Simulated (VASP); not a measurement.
Set up this calculation in VASP 6.6.1, as the native input.

| Item | Value |
| --- | --- |
| Task | single point |
| Functional | PBE |
| Potentials or basis | VASP PAW PBE potentials, release 64 (Mg, Cd, Te) |
| Cutoff | 520 eV |
| k mesh | 4 × 4 × 2 |
| Occupations | gaussian, width 0.1 eV |
| Spin | no spin polarisation |
| Dipole correction | no |
| Further INCAR settings | ALGO = Normal; EDIFF = 1e-07; NBANDS = 41 |

The structure of MgCd3Te4 lies in POSCAR:

```
MgCd3Te4
1.0
    4.3151379500      0.0000000000      0.0000000000
    0.0000000000      4.3151379500      0.0000000000
    0.0000000000      0.0000000000     12.2050532300
Mg Cd Te
1 3 4
Direct
    0.5000000000      0.5000000000      0.0000000000
    0.0000000000      0.0000000000      0.7500000000
    0.0000000000      0.0000000000      0.2500000000
    0.5000000000      0.5000000000      0.5000000000
    0.5000000000      0.0000000000      0.8750000000
    0.0000000000      0.5000000000      0.1250000000
    0.5000000000      0.0000000000      0.3750000000
    0.0000000000      0.5000000000      0.6250000000
```

The input as run:

INCAR

```
SYSTEM = MgCd3Te4
  ALGO = Normal
  EDIFF = 1E-7
  ENCUT = 520
  GGA = PE
  ISIF = 2
  ISMEAR = 0
  LASPH = .TRUE.
  LCHARG = .TRUE.
  LELF = .TRUE.
  LREAL = .FALSE.
  LVHAR = .TRUE.
  LWAVE = .FALSE.
  NBANDS = 41
  NELM = 80
  PREC = Accurate
  SIGMA = 0.1
```

KPOINTS

```
k-points
0
G
  4 4 2
  0 0 0
```

Potentials or basis: VASP PAW PBE potentials, release 64 (Mg, Cd, Te).

The run is started by

```bash
$ cat potpaw_PBE.64/Mg/POTCAR potpaw_PBE.64/Cd/POTCAR potpaw_PBE.64/Te/POTCAR > POTCAR
$ mpirun -np 1 vasp_std > vasp.out
```

Results of the run:

* Pressure: 14.2 GPa
* Largest force: 0.713 eV/Å
* Band gap on the k mesh: 1.72 eV

Caveat: the cell stands under pressure; spin-orbit coupling is left out, which moves the levels of the heavy elements.

Wall time 69 s on 1 thread of Intel(R) Xeon(R) 6975P-C (Granite Rapids), on a shared host, peak memory 0.36 GiB.
